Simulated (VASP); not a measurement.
# Nb (Im-3m) in VASP: single point with PBEsol

Aim: the single point of Nb with PBEsol.

Program: VASP 6.6.1. These are calculated values, not measurements. Logs are shortened: lines on timing, memory, paths and dates and some standing lists are left out, and cuts for length are marked.

### Step 1. The cell of the first run

It takes space group Im-3m (No. 229, cubic). Conventional cell: a = 3.272 Å, b = 3.272 Å, c = 3.272 Å, α = 90.00°, β = 90.00°, γ = 90.00°. Nb (site symmetry m-3m) has 14 Nb at 2.83 to 3.27 Å within 3.7 Å.

### Step 2. Single point, PBEsol

INCAR reads:

```
SYSTEM = Nb
ALGO = Normal
EDIFF = 1E-6
ENCUT = 500
GGA = PS
GGA_COMPAT = .FALSE.
ISIF = 2
ISMEAR = 0
LASPH = .TRUE.
LCHARG = .FALSE.
LREAL = .FALSE.
LWAVE = .FALSE.
NBANDS = 12
NELM = 120
PREC = Accurate
SIGMA = 0.1
```

KPOINTS reads:

```
k-points
0
G
  18 18 18
  0 0 0
```

POSCAR reads:

```
Nb
1.0
   -1.6362104427      1.6362104427      1.6362104427
    1.6362104427     -1.6362104427      1.6362104427
    1.6362104427      1.6362104427     -1.6362104427
Nb
1
Direct
    0.0000000000      0.0000000000      0.0000000000
```

Potentials or basis: VASP PAW PBE potentials, release 64 (Nb_sv).

Started as:

```sh
cat potpaw_PBE.64/Nb_sv/POTCAR > POTCAR
mpirun -np 1 vasp_std > vasp.out
```

OUTCAR:

```text
SYSTEM = Nb
   EDIFF = 1E-6
   ENCUT = 500
   GGA = PS
   ISIF = 2
   ISMEAR = 0
   LASPH = .TRUE.
   LREAL = .FALSE.
   NELM = 120
   PREC = Accurate

 ion  position               nearest neighbor table
   1  0.000  0.000  0.000-

  LATTYP: Found a body centered cubic cell.
 ALAT       =     3.2724208854

  Lattice vectors:

 A1 = (  -1.6362104427,   1.6362104427,   1.6362104427)
 A2 = (   1.6362104427,  -1.6362104427,   1.6362104427)
 A3 = (   1.6362104427,   1.6362104427,  -1.6362104427)

Analysis of symmetry for initial positions (statically):
=====================================================================
 Subroutine PRICEL returns:
 Original cell was already a primitive cell.

 Routine SETGRP: Setting up the symmetry group for a
 body centered cubic supercell.

 Subroutine GETGRP returns: Found 48 space group operations
 (whereof 48 operations were pure point group operations)
 out of a pool of 48 trial point group operations.

The static configuration has the point symmetry O_h .

Analysis of symmetry for dynamics (positions and initial velocities):
=====================================================================
 Subroutine PRICEL returns:
 Original cell was already a primitive cell.

 Routine SETGRP: Setting up the symmetry group for a
 body centered cubic supercell.

 Subroutine GETGRP returns: Found 48 space group operations
 (whereof 48 operations were pure point group operations)
 out of a pool of 48 trial point group operations.

The dynamic configuration has the point symmetry O_h .

 Subroutine INISYM returns: Found 48 space group operations
 (whereof 48 operations are pure point group operations),
 and found     1 'primitive' translations

----------------------------------------------------------------------------------------

                                     Primitive cell

  volume of cell :      17.5217

  direct lattice vectors                    reciprocal lattice vectors
    -1.636210443  1.636210443  1.636210443     0.000000000  0.305584164  0.305584164
     1.636210443 -1.636210443  1.636210443     0.305584164  0.000000000  0.305584164
     1.636210443  1.636210443 -1.636210443     0.305584164  0.305584164  0.000000000

  length of vectors
     2.833999619  2.833999619  2.833999619     0.432161269  0.432161269  0.432161269

  position of ions in fractional coordinates (direct lattice)
     0.000000000  0.000000000  0.000000000

  ion indices of the primitive-cell ions
   primitive index   ion index
                 1           1

----------------------------------------------------------------------------------------

 KPOINTS: k-points

Automatic generation of k-mesh.
 Grid dimensions read from file:
 generate k-points for:   18   18   18

 Generating k-lattice:

  Cartesian coordinates                     Fractional coordinates (reciprocal lattice)
     0.000000000  0.016976898  0.016976898     0.055555556  0.000000000  0.000000000
     0.016976898  0.000000000  0.016976898     0.000000000  0.055555556  0.000000000
     0.016976898  0.016976898  0.000000000     0.000000000  0.000000000  0.055555556

  Length of vectors
     0.024008959  0.024008959  0.024008959

  Shift w.r.t. Gamma in fractional coordinates (k-lattice)
     0.000000000  0.000000000  0.000000000

 Subroutine IBZKPT returns following result:
 ===========================================

 Found    195 irreducible k-points:

 Following reciprocal coordinates:
            Coordinates               Weight
  0.000000  0.000000  0.000000      1.000000
  0.055556  0.000000  0.000000     12.000000
  0.111111  0.000000  0.000000     12.000000
  0.166667  0.000000  0.000000     12.000000
  0.222222  0.000000  0.000000     12.000000
  0.277778  0.000000  0.000000     12.000000
[... 16 lines left out ...]
  0.333333  0.111111  0.000000     48.000000
  0.388889  0.111111  0.000000     48.000000
 [... further k-points ...]
   k-points           NKPTS =    195   k-points in BZ     NKDIM =    195   number of bands    NBANDS=     12
   number of dos      NEDOS =    301   number of ions     NIONS =      1
   total plane-waves  NPLWV =  13824
   dimension x,y,z NGX =    24 NGY =   24 NGZ =   24
   dimension x,y,z NGXF=    48 NGYF=   48 NGZF=   48
   ions per type =               1
   NGX,Y,Z   is equivalent  to a cutoff of  14.08, 14.08, 14.08 a.u.
   NGXF,Y,Z  is equivalent  to a cutoff of  28.16, 28.16, 28.16 a.u.
 SYSTEM =  Nb
   PREC   = accura    normal or accurate (medium, high low for compatibility)
   ISTART =      0    job   : 0-new  1-cont  2-samecut
   ICHARG =      2    charge: 1-file 2-atom 10-const
   ISPIN  =      1    spin polarized calculation?
   LNONCOLLINEAR =      F non collinear calculations
   LSORBIT =      F    spin-orbit coupling
   LASPH  =      T    aspherical Exc in radial PAW
   ENCUT  =  500.0 eV  36.75 Ry    6.06 a.u.   5.17  5.17  5.17*2*pi/ulx,y,z
   NELM   =    120;   NELMIN=  2; NELMDL= -5     # of ELM steps
   EDIFF  = 0.1E-05   stopping-criterion for ELM
   LREAL  =      F    real-space projection
   EDIFFG = 0.1E-04   stopping-criterion for IOM
   NSW    =      0    number of steps for IOM
   IBRION =     -1    ionic relax: 0-MD 1-quasi-New 2-CG
   NFREE  =      0    steps in history (QN), initial steepest desc. (CG)
   ISIF   =      2    stress and relaxation
   ISYM   =      2    0-nonsym 1-usesym 2-fastsym
   POTIM  = 0.5000    time-step for ionic-motion
   TEBEG  =    0.0;   TEEND  =   0.0 temperature during run
   PSTRESS=    0.0 pullay stress
   NELECT =      13.0000    total number of electrons
   NUPDOWN=      -1.0000    fix difference up-down
   EMIN   =  10.00;   EMAX   =-10.00  energy-range for DOS
   EFERMI =   0.00;   METHOD = LEGACY
   ISMEAR =     0;   SIGMA  =   0.10  broadening in eV -4-tet -1-fermi 0-gaus
   EFERMI_NEDOS =   21; number of points for ismear=-14 and -15
   IALGO  =     38    algorithm
   IMIX   =      4    mixing-type and parameters
     AMIX     =   0.40;   BMIX     =  1.00
     AMIX_MAG =   1.60;   BMIX_MAG =  1.00
  volume/ion in A,a.u.               =      17.52       118.24
  Fermi-wavevector in a.u.,A,eV,Ry     =   1.482052  2.800672 29.884901  2.196478
  Thomas-Fermi vector in A             =   2.595886
   LORBIT       =      0    0 simple, 1 ext, 2 COOP (PROOUT), +10 PAW based schemes
   GGA     = PS    functional components
   LHFCALC =     F    Hartree Fock is set to
   AEXX    =    0.0000 exact exchange contribution
   IVDW    =     0    specifies the selected vdW correction
   LEPSILON=     F    determine dielectric tensor
   LRPA    =     F    only Hartree local field effects (RPA)
 non-spin polarized calculation
 Gauss-broadening in eV      SIGMA  =   0.10
  energy-cutoff  :      500.00
  volume of cell :       17.52
 maximum number of plane-waves:       466
 NGX is ok and might be reduce to    24

 number of electron      13.0000001 magnetization

 Free energy of the ion-electron system (eV)
  ---------------------------------------------------
  ext. energy  EPLUGINS =         0.00000000
  ---------------------------------------------------
  free energy    TOTEN  =       -10.95523296 eV

  energy without entropy =      -10.94736572  energy(sigma->0) =      -10.95129934

 E-fermi :  11.4170     XC(G=0): -12.7733

 val. band max:       11.4147099147   @ k =   0.2778   0.1111   0.0556
 cond. band min:      11.4187855778   @ k =   0.3333   0.1667   0.1667
 fundamental gap:      0.0040756630
 Fermi energy:        11.4170251418

 k-point     1 :       0.0000    0.0000    0.0000
  band No.  band energies     occupation
      1     -42.8045      2.00000
      2     -18.0576      2.00000
      3     -18.0576      2.00000
      4     -18.0576      2.00000
      5       5.4114      2.00000
      6      11.7892      0.00000
      7      11.7892      0.00000
      8      11.7892      0.00000
      9      14.7923      0.00000
     10      14.7923      0.00000
     11      25.7201      0.00000
     12      25.7201      0.00000

 k-point     2 :       0.0556    0.0000    0.0000
  band No.  band energies     occupation
      1     -42.7964      2.00000
      2     -18.1065      2.00000
      3     -18.0723      2.00000
      4     -18.0581      2.00000
      5       5.5442      2.00000
      6      11.7061      0.00004
      7      11.7701      0.00000
      8      11.9161      0.00000
      9      14.6604      0.00000
     10      14.7918      0.00000
     11      25.8325      0.00000
     12      25.9493      0.00000

 k-point     3 :       0.1111    0.0000    0.0000
  band No.  band energies     occupation
      1     -42.7729      2.00000
      2     -18.2456      2.00000
      3     -18.1144      2.00000
      4     -18.0593      2.00000
      5       5.9239      2.00000
      6      11.4769      0.39745
      7      11.6894      0.00012
      8      12.2927      0.00000
      9      14.3807      0.00000
     10      14.7977      0.00000
     11      26.1123      0.00000
     12      26.6150      0.00000

 k-point     4 :       0.1667    0.0000    0.0000
  band No.  band energies     occupation
      1     -42.7366      2.00000
      2     -18.4543      2.00000
      3     -18.1783      2.00000
      4     -18.0613      2.00000
      5       6.4892      2.00000
      6      11.1509      1.99983
      7      11.5158      0.16237
      8      12.9046      0.00000
      9      14.1817      0.00000
     10      14.8267      0.00000
     11      26.3563      0.00000
     12      27.6728      0.00000

 k-point     5 :       0.2222    0.0000    0.0000
  band No.  band energies     occupation
      1     -42.6919      2.00000
      2     -18.7036      2.00000
      3     -18.2556      2.00000
      4     -18.0638      2.00000
      5       7.1151      2.00000
      6      10.7848      2.00000
      7      11.3358      1.74955
      8      13.7255      0.00000
      9      14.1895      0.00000
     10      14.8962      0.00000
     11      26.2183      0.00000
     12      27.9507      0.00000
[... 228 lines left out ...]
      1     -42.6290      2.00000
      2     -18.9941      2.00000
      3     -18.3544      2.00000
      4     -18.1257      2.00000
      5       7.9449      2.00000
      6      10.4379      2.00000
      7      10.9719      2.00000
      8      14.0252      0.00000
      9      15.2581      0.00000
     10      15.3900      0.00000
     11      25.9260      0.00000
     12      27.2575      0.00000

 k-point    22 :       0.2778    0.1111    0.0000
  band No.  band energies     occupation
      1     -42.5861      2.00000
      2     -19.1942      2.00000
      3     -18.4456      2.00000
      4     -18.1310      2.00000
      5       8.1397      2.00000
      6      10.1574      2.00000
      7      11.3567      1.60666
      8      14.2923      0.00000
      9      15.4666      0.00000
     10      16.4566      0.00000
     11      24.9906      0.00000
     12      26.2964      0.00000

 k-point    23 :       0.3333    0.1111    0.0000
  band No.  band energies     occupation
      1     -42.5509      2.00000
      2     -19.3537      2.00000
      3     -18.5203      2.00000
      4     -18.1349      2.00000
      5       8.0857      2.00000
      6       9.9524      2.00000
      7      12.0145      0.00000
      8      14.5676      0.00000
      9      15.6165      0.00000
     10      17.5617      0.00000
     11      24.2192      0.00000
     12      25.1231      0.00000

 k-point    24 :       0.3889    0.1111    0.0000
  band No.  band energies     occupation
      1     -42.5277      2.00000
      2     -19.4563      2.00000
      3     -18.5690      2.00000
      4     -18.1373      2.00000
      5       7.9814      2.00000
      6       9.8266      2.00000
      7      12.6243      0.00000
      8      14.6899      0.00000
      9      15.8246      0.00000
     10      18.4317      0.00000
     11      23.6485      0.00000
     12      24.2246      0.00000

 [... further k-points ...]

------------------------ aborting loop because EDIFF is reached ----------------------------------------

  FORCE on cell =-STRESS in cart. coord.  units (eV):
  Direction    XX          YY          ZZ          XY          YZ          ZX
  --------------------------------------------------------------------------------------
  -------------------------------------------------------------------------------------
  Total       -0.0393418     -0.0393418     -0.0393418      0.0000000      0.0000000      0.0000000
  in kB       -3.5973912     -3.5973912     -3.5973912      0.0000000      0.0000000      0.0000000
  external PRESSURE =      -3.5973912 kB  Pullay stress =       0.0000000 kB

 VOLUME and BASIS-vectors are now :
 -----------------------------------------------------------------------------
  energy-cutoff  :      500.00
  volume of cell :       17.52
      direct lattice vectors                 reciprocal lattice vectors
    -1.636210443  1.636210443  1.636210443     0.000000000  0.305584164  0.305584164
     1.636210443 -1.636210443  1.636210443     0.305584164  0.000000000  0.305584164
     1.636210443  1.636210443 -1.636210443     0.305584164  0.305584164  0.000000000

 POSITION                                       TOTAL-FORCE (eV/Angst)
 -----------------------------------------------------------------------------------
      0.00000      0.00000      0.00000         0.000000     -0.000000      0.000000
 -----------------------------------------------------------------------------------
    total drift:                                0.000000      0.000000     -0.000000

  FREE ENERGIE OF THE ION-ELECTRON SYSTEM (eV)
  ---------------------------------------------------
  free  energy   TOTEN  =       -10.9552329604 eV

  energy  without entropy=      -10.9473657244  energy(sigma->0) =      -10.95129934
```

It took 53 s on 1 thread of Intel Xeon 8259CL, shared host; peak memory 0.17 GiB.

What came out:

- Free energy: -10.9552 eV
- Pressure: -0.4 GPa
- Band gap on the k mesh: zero (an odd number of electrons rules out a gap without spin polarisation)

Caveat: the PAW data sets were made with another functional, which shifts forces and pressure a little.
